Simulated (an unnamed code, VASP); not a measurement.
Cs4Au: VASP beside the unnamed code

INCAR

```
SYSTEM = Cs4Au
PREC = Accurate ; ENCUT = 600
EDIFF = 1E-7 ; ISMEAR = 0
SIGMA = 0.1 ; LREAL = .FALSE.
LASPH = .TRUE. ; NELM = 100
ALGO = Normal ; ISIF = 3
LWAVE = .FALSE. ; LCHARG = .FALSE.
GGA = PE ; IBRION = 2
NSW = 90 ; EDIFFG = -0.04
```

The input KPOINTS:

```
regular mesh
0
G
  4 4 4
  0 0 0
```

The input POSCAR:

```
Cs4Au
1.0
   -3.8657604600      3.8657604600      3.8657604600
    3.8657604600     -3.8657604600      3.8657604600
    3.8657604600      3.8657604600     -3.8657604600
Cs Au
4 1
Direct
    0.0000000000      0.0000000000      0.5000000000
    0.5000000000      0.0000000000      0.0000000000
    0.0000000000      0.5000000000      0.0000000000
    0.5000000000      0.5000000000      0.5000000000
    0.0000000000      0.0000000000      0.0000000000
```

Input for the unnamed code:

```yaml
crystal:
  lattice:
    - [-3.86576046, 3.86576046, 3.86576046]
    - [3.86576046, -3.86576046, 3.86576046]
    - [3.86576046, 3.86576046, -3.86576046]
  atoms:
    - { symbol: Cs, position: [0.0, 0.0, 0.5] }
    - { symbol: Cs, position: [0.5, 0.0, 0.0] }
    - { symbol: Cs, position: [0.0, 0.5, 0.0] }
    - { symbol: Cs, position: [0.5, 0.5, 0.5] }
    - { symbol: Au, position: [0.0, 0.0, 0.0] }
basis:
  ecutwfc: 420
kpoints:
  mp_grid: { grid: [4, 4, 4] }
hamiltonian:
  xc: pbe
scf:
  occupations: { method: gaussian, width: 0.1 }
  lower_state_search: "off"
output:
  forces: true
  stress: true
  eigenvalues: true
relax:
  adjacent_minimum: "off"
  f_tol: 0.04
  max_steps: 70
  cell: { stress_tol: 0.4 }
```

Change from the starting cell: species swapped into the Hg4Pt type (Im-3m, No. 229).

Alike in both runs: task relaxation of cell and atoms; functional PBE; k mesh 4 × 4 × 4; occupations gaussian, width 0.1 eV; no spin polarisation.

```csv
,VASP,unnamed code
version,VASP 6.6.1,unnamed code
potentials or method,"VASP PAW PBE potentials, release 64 (Cs_sv, Au), cutoff 600 eV","scalar-relativistic, plane waves, PAW"
valence electrons in the cell,47,55
```

VASP gave:

* gap on the k mesh at the Fermi level, each at its own relaxed structure (eV): none
* relaxed volume (Å³/atom): 78.83
* relaxed length of the cell vector where the two differ most in proportion (Å): 8.000

**Question.** Estimate the unnamed code's values.

**Answer.** gap on the k mesh at the Fermi level, each at its own relaxed structure (eV): none; relaxed volume (Å³/atom): 75.18; relaxed length of the cell vector where the two differ most in proportion (Å): 7.875.

A gap of «none» marks a metal or a gap that the smearing closes. VASP's potentials hold 47 valence electrons a cell and the unnamed code's 55, so a difference there can come from the potentials and not from the codes.

Neither program's run includes spin-orbit coupling. Noted on VASP's run: the volume moved by over 15 %.

Run times:

|  | VASP | unnamed code |
| --- | --- | --- |
| wall time | not given | 40 s |
| run on | 1 core | 1 thread |
| processor | Intel Xeon 6975P-C (Granite Rapids) | Arm Neoverse V1 |
| launch command | `mpirun -np 1 vasp_std > vasp.out` | `dft run input.yaml --threads 1 --pin off --max-ram 2048MiB --backend cpu --events-out ev --progress --plain --runs-dir out` |

Each run was timed once on a shared host, so it is rough. The unnamed code's time covers its whole relaxation, of 7 steps. The unnamed code was a development build.
